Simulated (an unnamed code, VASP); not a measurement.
Two plane-wave programs on Ti

```xyz
8
Lattice="4.0600 -4.0600 0.0000 4.0600 0.0000 4.0600 0.0000 -4.0600 4.0600" Properties=species:S:1:pos:R:3 pbc="T T T"
Ti    2.1361   -1.9239    0.0000
Ti    2.0300   -4.0600    2.0300
Ti    4.0600   -2.0300    2.0300
Ti    4.0600   -4.0600    4.0600
Ti    0.0000    0.0000    0.0000
Ti    0.0000   -2.0300    2.0300
Ti    2.0300    0.0000    2.0300
Ti    2.0300   -2.0300    4.0600
```

Alike in both runs: task single point; functional r2SCAN; k mesh 10 × 10 × 10; occupations gaussian, width 0.15 eV; no spin polarisation.

```csv
,VASP,unnamed code
version,VASP 6.6.1,unnamed code
potentials or method,"VASP PAW PBE potentials, release 64 (Ti_sv)","scalar-relativistic, plane waves, PAW"
plane-wave cutoff (eV),550,500
valence electrons in the cell,96,96
```

|  | VASP | unnamed code | unnamed code less VASP |
| --- | --- | --- | --- |
| gap on the k mesh at the Fermi level (eV) | none | none | - |
| pressure (GPa) | 5.1 | 4.5 | -0.56 |
| traceless stress, the component that is largest in VASP (GPa) | 0.20 | 0.19 | -0.007 |
| rms of the force components (eV/Å) | 0.184 | 0.180 | -0.0040 |

VASP's potentials were made for PBE, not for r2SCAN. Atom by atom the forces differ by 0.004 eV/Å (rms over components). A gap of «none» marks a metal or a gap that the smearing closes.

Cost of the runs:

- unnamed code: 106 s of wall time on 2 threads of an Intel Xeon Platinum 8375C (Ice Lake), started by `dft run input.yaml --threads 2 --pin off --max-ram 5120MiB --backend cpu --events-out ev --progress --plain --runs-dir out`.

Each run was timed once on a shared host, so it is rough. A time includes anything else that the run computed. The unnamed code was a development build. These times show the scale of the cost.
